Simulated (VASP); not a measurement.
A run of VASP 6.6.1 is set up as follows.

The input POSCAR:

```
InP3
1.0
    0.0000000000      3.4857123548      3.4857123548
    3.4857123548      0.0000000000      3.4857123548
    3.4857123548      3.4857123548      0.0000000000
In P
1 3
Direct
    0.0000000000      0.0000000000      0.0000000000
    0.5000000000      0.5000000000      0.5000000000
    0.2500000000      0.2500000000      0.2500000000
    0.7500000000      0.7500000000      0.7500000000
```

INCAR.step1

```
ALGO     = Normal         # electronic algorithm
EDIFF    = 1E-5           # SCF threshold, eV
EDIFFG   = -0.005         # ionic threshold
ENCUT    = 550            # plane-wave cutoff, eV
GGA      = PE             # functional
GGA_COMPAT= F            
IBRION   = 2              # ionic algorithm
ISIF     = 3              # what is computed and relaxed
ISMEAR   = 0              # smearing method
LASPH    = T              # aspherical terms in the spheres
LCHARG   = F              # write CHGCAR
LREAL    = F              # projectors in reciprocal space
LWAVE    = T              # write WAVECAR
NELM     = 120            # most SCF steps
NELMIN   = 4            
NSW      = 100            # ionic steps
PREC     = Accurate       # precision mode
SIGMA    = 0.1            # smearing width, eV
```

Contents of INCAR.step2:

```
ALGO     = Normal         # electronic algorithm
EDIFF    = 1E-7           # SCF threshold, eV
EDIFFG   = -0.04          # ionic threshold
ENCUT    = 550            # plane-wave cutoff, eV
GGA_COMPAT= F            
IBRION   = 2              # ionic algorithm
ISIF     = 3              # what is computed and relaxed
ISMEAR   = 0              # smearing method
ISTART   = 1            
LASPH    = T              # aspherical terms in the spheres
LCHARG   = F              # write CHGCAR
LMIXTAU  = T            
LREAL    = F              # projectors in reciprocal space
LWAVE    = F              # write WAVECAR
METAGGA  = R2SCAN         # meta-GGA
NELM     = 120            # most SCF steps
NELMIN   = 4            
NSW      = 90             # ionic steps
PREC     = Accurate       # precision mode
SIGMA    = 0.1            # smearing width, eV
```

The input KPOINTS:

```
k-points
0
Gamma
  4 4 4
```

Potentials or basis: VASP PAW PBE potentials, release 64 (In_d, P).

The run is started by

```bash
$ cat potpaw_PBE.64/In_d/POTCAR potpaw_PBE.64/P/POTCAR > POTCAR
$ cp INCAR.step1 INCAR
$ mpirun -np 1 vasp_std > vasp.out
$ cp INCAR.step2 INCAR
$ mpirun -np 1 vasp_std > vasp.out
```

(1) What does it give for the band gap on the k mesh?

(2) Estimate the space group after relaxing (to 0.1 Å).

(3) Predict the relaxed volume.

## Answers

(1) zero (bands 14 and 15 overlap by 2.06 eV).

(2) Fm-3m (No. 225).

(3) 16.92 Å³/atom.

Caveat: the k points lie up to 0.42 Å⁻¹ apart in the final cell, too coarse for converged energies and pressures of a metal; the volume moved by over 15 % at a fixed basis, so the end points are rough; the PAW data sets were made with another functional, which shifts forces and pressure a little; spin-orbit coupling is left out, which moves the levels of the heavy elements.

Cost: the r2SCAN cell relaxation behind this (4 atoms in its input) took 6 min on one MPI rank of Intel Xeon 8481C. The host was shared with other jobs.
